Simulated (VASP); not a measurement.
Here is a VASP 6.6.1 calculation.

The input POSCAR:

```
GaP
1.0
    0.0210262430      2.7195499736      2.6985237307
    2.7195499736      0.0210262430      2.6985237307
    2.7405762166      2.7405762166      0.0000000000
Ga P
1 1
Direct
    0.0010928089      0.0010928089     -0.0010928089
    0.2489071911      0.2489071911      0.2510928089
```

The input INCAR.step1:

```
SYSTEM = GaP
PREC = Accurate
ENCUT = 550
ISMEAR = 0
SIGMA = 0.01
LREAL = .False.
LASPH = .True.
NELM = 200
MAGMOM = 0 0 0 0 0 0
LSORBIT = .True.
GGA_COMPAT = .False.
NBANDS = 30
GGA = PE
ALGO = Normal
EDIFF = 1E-5
LWAVE = .True.
LCHARG = .False.
```

INCAR.step2

```
SYSTEM = GaP
PREC = Accurate
ENCUT = 550
EDIFF = 1E-6
ISMEAR = 0
SIGMA = 0.01
LREAL = .False.
LASPH = .True.
NELM = 200
ALGO = Normal
ISIF = 2
LWAVE = .False.
LCHARG = .False.
MAGMOM = 0 0 0 0 0 0
LORBIT = 11
LSORBIT = .True.
GGA_COMPAT = .False.
LORBMOM = .True.
METAGGA = R2SCAN
LMIXTAU = .True.
NBANDS = 30
ISTART = 1
```

KPOINTS

```
regular mesh
0
Gamma
  8 8 8
  0 0 0
```

Potentials or basis: VASP PAW PBE potentials, release 64 (Ga_d, P).

Run with:

```sh
$ cat potpaw_PBE.64/Ga_d/POTCAR potpaw_PBE.64/P/POTCAR > POTCAR
$ cp INCAR.step1 INCAR
$ mpirun -np 1 vasp_ncl > vasp.out
$ cp INCAR.step2 INCAR
$ mpirun -np 1 vasp_ncl > vasp.out
```

Task: Estimate the largest force.

Result: 0.004 eV/Å.

Task: Estimate the net moment.

Result: 0.00 μB per cell.

Task: Estimate the pressure.

Result: 1.2 GPa.

Moments on the atoms (μB; x, y, z):
```
Ga  0.00 0.00 0.00
P   0.00 0.00 0.00
```

Caveat: the PAW data sets were made with another functional, which shifts forces and pressure a little.

The r2SCAN single point with spin-orbit coupling behind this (2 atoms in its input) took 29 min on one MPI rank of AMD EPYC 9R45 (Zen 5). The host was shared with other jobs, which can slow a run.
